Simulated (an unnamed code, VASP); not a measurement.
## One calculation of CdHg7Te8, two programs

```xyz
16
Lattice="0.0000 6.4266 -6.4266 6.4266 6.4266 0.0000 6.4266 0.0000 -6.4266" Properties=species:S:1:pos:R:3 pbc="T T T"
Cd    3.2133    3.2133   -6.4266
Hg    6.4266    6.4266   -6.4266
Hg    3.2133    0.0000   -3.2133
Hg    6.4266    3.2133   -3.2133
Hg    0.0000    3.2133   -3.2133
Hg    3.2133    6.4266   -3.2133
Hg    0.0000    0.0000    0.0000
Hg    3.2133    3.2133    0.0000
Te    4.8200    4.8200   -4.8200
Te    8.0333    8.0333   -4.8200
Te    4.8200    8.0333   -8.0333
Te    8.0333   11.2466   -8.0333
Te    8.0333    4.8200   -8.0333
Te   11.2466    8.0333   -8.0333
Te    8.0333    8.0333  -11.2466
Te   11.2466   11.2466  -11.2466
```

Alike in both runs: task relaxation of cell and atoms; functional PBEsol; k mesh 6 × 6 × 6; occupations gaussian, width 0.1 eV; no spin polarisation.

```csv
,VASP,unnamed code
version,VASP 6.6.1,unnamed code
potentials or method,"VASP PAW PBE potentials, release 64 (Cd, Hg, Te)","scalar-relativistic, plane waves, PAW"
plane-wave cutoff (eV),600,420
valence electrons in the cell,144,288
```

VASP gave:

```
gap on the k mesh at the Fermi level, each at its own relaxed structure (eV)  : none
relaxed volume (Å³/atom)                                                      : 34.57
relaxed length of the cell vector where the two differ most in proportion (Å) : 9.214
```

Task: Which values does the unnamed code return?

Result: gap on the k mesh at the Fermi level, each at its own relaxed structure (eV): none; relaxed volume (Å³/atom): 34.44; relaxed length of the cell vector where the two differ most in proportion (Å): 9.203.

VASP's potentials were made for PBE, not for PBEsol. A gap of «none» marks a metal or a gap that the smearing closes. VASP's potentials hold 144 valence electrons a cell and the unnamed code's 288, so a difference there can come from the potentials and not from the codes.

Spin-orbit coupling is off throughout.

Cost of the runs:

|  | VASP | unnamed code |
| --- | --- | --- |
| wall time | not given | 282 s |
| run on | 1 MPI rank | 4 threads |
| processor | AMD EPYC 7R13 (Zen 3) | Intel Xeon at 2.7 GHz |
| GPUs | 1 NVIDIA H100 GPU | none |
| launch command | `mpirun -np 1 vasp_std > vasp.out` | `dft run input.yaml --threads 4 --pin off --max-ram 10240MiB --backend cpu --events-out ev --progress --plain --runs-dir out` |

Each run was timed once on a shared host, so it is rough. The unnamed code's time covers its whole relaxation, of 5 steps. The unnamed code was a development build. These times show the scale of the cost.
